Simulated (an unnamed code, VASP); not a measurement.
# La2O in VASP and in the unnamed code

```
La O
1.0
     3.82580    0.00000    0.00000
    -1.91290    3.31324    0.00000
     0.00000    0.00000   19.10608
La O
6 3
Direct
  0.33333 0.66667 0.07870
  0.66667 0.33333 0.25133
  0.66667 0.33333 0.92130
  0.33333 0.66667 0.74867
  0.33333 0.66667 0.42460
  0.66667 0.33333 0.57540
  0.66667 0.33333 0.12988
  0.33333 0.66667 0.87012
  0.00000 0.00000 0.00000
```

Alike in both runs: functional PBE; k mesh 12 × 12 × 2; occupations gaussian, width 0.1 eV; no spin polarisation.

The unnamed code relaxed the structure, and its values are those at the end. VASP's run is a single point on that final structure, the one shown.

|  | VASP | unnamed code |
| --- | --- | --- |
| version | VASP 6.6.1 | unnamed code |
| potentials or method | VASP PAW PBE potentials, release 64 (La, O) | scalar-relativistic, plane waves, PAW |
| plane-wave cutoff (eV) | 520 | 420 |
| valence electrons in the cell | 84 | 84 |

The unnamed code gave:

```
gap on the k mesh at the Fermi level (eV) : none
pressure (GPa)                            : 0.0
rms of the force components (eV/Å)        : 0.001
```

Task: Which values does VASP return?

Result: gap on the k mesh at the Fermi level (eV): none; pressure (GPa): -0.1; rms of the force components (eV/Å): 0.005.

A gap of «none» marks a metal or a gap that the smearing closes.

Spin-orbit coupling is off throughout.

Cost of the runs:

|  | VASP | unnamed code |
| --- | --- | --- |
| wall time | not given | 194 s |
| run on | 1 core | 1 thread |
| processor | Intel Xeon 6975P-C (Granite Rapids) | Intel Xeon 6975P-C (Granite Rapids) |
| launch command | `mpirun -np 1 vasp_std > vasp.out` | `dft run input.yaml --threads 1 --pin off --max-ram 2560MiB --backend cpu --events-out ev --progress --plain --runs-dir out` |

Each run was timed once on a host shared with other jobs, which can slow it. The unnamed code's time covers its whole relaxation, of 10 steps. The unnamed code was a development build. These times show the scale of the cost.
